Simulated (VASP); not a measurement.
Write the native input for VASP 6.6.1 that does the following.

```
Task                   : electric field gradients
Functional             : r2SCAN
Potentials or basis    : VASP PAW PBE potentials, release 64 (Ta_pv, N)
Cutoff                 : 520 eV
k mesh                 : 8 × 8 × 3
Occupations            : fermi-dirac, width 0.02 eV
Spin                   : no spin polarisation
Dipole correction      : no
Further INCAR settings : LREAL = Auto; ALGO = Normal; EDIFF = 1e-08; NBANDS = 72
```

The system is Ta3N5.

```xyz
16
Lattice="1.9431 -5.1059 0.0000 1.9431 5.1059 0.0000 0.0000 0.0000 10.2624" Properties=species:S:1:pos:R:3 pbc="T T T"
Ta    1.9431   -3.0806    7.6968
Ta    1.9431    3.0806    2.5656
Ta    1.9431   -3.7402    0.6124
Ta    1.9431    3.7402    5.7436
Ta    1.9431    3.7402    9.6500
Ta    1.9431   -3.7402    4.5188
N     1.9431    2.6926    7.6968
N     1.9431   -2.6926    2.5656
N     1.9431   -4.6261    6.3631
N     1.9431    4.6261    1.2319
N     1.9431    4.6261    3.8993
N     1.9431   -4.6261    9.0305
N     1.9431   -1.9455    5.8842
N     1.9431    1.9455    0.7530
N     1.9431    1.9455    4.3782
N     1.9431   -1.9455    9.5094
```

One way to write it, as run:

POSCAR

```
Ta3N5
1.0
    1.9431000000     -5.1059000000      0.0000000000
    1.9431000000      5.1059000000      0.0000000000
    0.0000000000      0.0000000000     10.2624000000
Ta N
6 10
Direct
    0.8016666560      0.1983333440      0.7500000000
    0.1983333440      0.8016666560      0.2500000000
    0.8662592715      0.1337407285      0.0596729627
    0.1337407285      0.8662592715      0.5596729627
    0.1337407285      0.8662592715      0.9403270373
    0.8662592715      0.1337407285      0.4403270373
    0.2363285841      0.7636714159      0.7500000000
    0.7636714159      0.2363285841      0.2500000000
    0.9530199981      0.0469800019      0.6200413422
    0.0469800019      0.9530199981      0.1200413422
    0.0469800019      0.9530199981      0.3799586578
    0.9530199981      0.0469800019      0.8799586578
    0.6905137286      0.3094862714      0.5733712427
    0.3094862714      0.6905137286      0.0733712427
    0.3094862714      0.6905137286      0.4266287573
    0.6905137286      0.3094862714      0.9266287573
```

INCAR.step1

```
SYSTEM = Ta3N5
  PREC = Accurate
  ENCUT = 520
  ISMEAR = -1
  SIGMA = 0.02
  LREAL = Auto
  LASPH = .True.
  NELM = 60
  NBANDS = 72
  GGA = PE
  ALGO = Normal
  EDIFF = 1E-4
  LWAVE = .True.
  LCHARG = .False.
```

INCAR.step2

```
SYSTEM = Ta3N5
  PREC = Accurate
  ENCUT = 520
  EDIFF = 1E-8
  ISMEAR = -1
  SIGMA = 0.02
  LREAL = Auto
  LASPH = .True.
  NELM = 60
  ALGO = Normal
  ISIF = 2
  LWAVE = .False.
  LCHARG = .False.
  METAGGA = R2SCAN
  LMIXTAU = .True.
  LEFG = .True.
  NBANDS = 72
  ISTART = 1
```

KPOINTS

```
regular mesh
0
Gamma
  8 8 3
  0 0 0
```

Potentials or basis: VASP PAW PBE potentials, release 64 (Ta_pv, N).

Launch:

```console
$ cat potpaw_PBE.64/Ta_pv/POTCAR potpaw_PBE.64/N/POTCAR > POTCAR
$ cp INCAR.step1 INCAR
$ mpirun -np 1 vasp_std > vasp.out
$ cp INCAR.step2 INCAR
$ mpirun -np 1 vasp_std > vasp.out
```

It gave:

The pressure is 2.1 GPa and the largest force is 0.152 eV/Å. The band gap on the k mesh is 1.55 eV (least direct gap 1.80 eV). The largest electric field gradient by atom is Ta -94.7, +94.6 (each value once); N +7.6, -26.0, +7.8 (each value once) V/Å².

Caveat: without QUAD_EFG the Cq values of the log hold for a quadrupole moment of 1 mb, not for the nuclei; the PAW data sets were made with another functional, which shifts forces and pressure a little; spin-orbit coupling is left out, which moves the levels of the heavy elements.

It took 2.7 h on 1 thread of Oxide Virtual Turin-like Processor (shared host), peak memory 0.61 GiB.
